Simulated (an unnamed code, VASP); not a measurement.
# Be2S: VASP beside the unnamed code

```
Be S
1.0
     2.97387    0.00000    0.00000
     0.00000    2.97387    0.00000
     0.00000    0.00000    4.21415
Be S
2 1
Direct
  0.50000 0.50000 0.85675
  0.00000 0.00000 0.16956
  0.00000 0.00000 0.66906
```

Alike in both runs: functional PBE; k mesh 7 × 7 × 4; occupations gaussian, width 0.2 eV; no spin polarisation.

The unnamed code relaxed the structure, and its values are those at the end. VASP's run is a single point on that final structure, the one shown.

|  | VASP | unnamed code |
| --- | --- | --- |
| version | VASP 6.6.1 | unnamed code |
| potentials or method | VASP PAW PBE potentials, release 64 (Be, S) | scalar-relativistic, plane waves, PAW |
| plane-wave cutoff (eV) | 600 | 420 |
| valence electrons in the cell | 10 | 10 |

|  | VASP | unnamed code | unnamed code less VASP |
| --- | --- | --- | --- |
| gap on the k mesh at the Fermi level (eV) | none | none | - |
| pressure (GPa) | 0.4 | 0.4 | +0.02 |
| rms of the force components (eV/Å) | 0.008 | 0.006 | -0.0017 |

A gap of «none» marks a metal or a gap that the smearing closes.

The k mesh is coarse, so the values compare programs but aren't converged.

Time and hardware:

|  | VASP | unnamed code |
| --- | --- | --- |
| wall time | not given | 17 s |
| run on | 1 core | 1 thread |
| processor | Intel Xeon (Emerald Rapids) | Intel Xeon at 2.7 GHz |
| launch command | `mpirun -np 1 vasp_std > vasp.out` | `dft run input.yaml --threads 1 --pin off --max-ram 2560MiB --backend cpu --events-out ev --progress --plain --runs-dir out` |

Each run was timed once on a host shared with other jobs, which can slow it. The unnamed code's time covers its whole relaxation, of 11 steps. The unnamed code was a development build. These times show the scale of the cost.
